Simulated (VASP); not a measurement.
**LiF: single point with HSE06**

Crystal: LiF.

```
F Li
1.0
     0.00000    2.05350    2.05350
     2.05350    0.00000    2.05350
     2.05350    2.05350    0.00000
F Li
1 1
Direct
  0.50000 0.50000 0.50000
  0.00000 0.00000 0.00000
```

```
Program                            : VASP 6.6.1
Task                               : single point
Functional                         : HSE06
Potentials or basis                : VASP PAW PBE potentials, release 64 (F, Li_sv)
Cutoff                             : 520 eV
k mesh                             : 8 × 8 × 8
Occupations                        : fermi-dirac, width 0.05 eV
Spin                               : no spin polarisation
Dipole correction                  : no
Grid for exact exchange (PRECFOCK) : Normal
Further INCAR settings             : ALGO = Normal; EDIFF = 1e-06; NBANDS = 12
Share of exact exchange            : 0.25
Screening parameter                : 0.2079 1/Å
```

```
Band gap on the k mesh : 10.85 eV
```

Levels at points of the mesh, in eV from the valence-band top:
```csv
k point,band 2,band 3,band 4,band 5,band 6,band 7,band 8,band 9
"(0.00, 0.00, 0.00)",-21.42,0.00,0.00,0.00,10.85,25.81,25.81,25.81
"(0.50, 0.00, 0.00)",-21.01,-2.47,-0.23,-0.23,12.77,18.66,20.89,20.89
"(0.50, 0.50, 0.00)",-20.78,-2.87,-0.97,-0.97,16.81,18.45,19.24,22.22
```

It took 56 min on 1 thread of Intel Xeon 8259CL, with other jobs on the host, peak memory 0.25 GiB.

 A k mesh can miss the band edges.
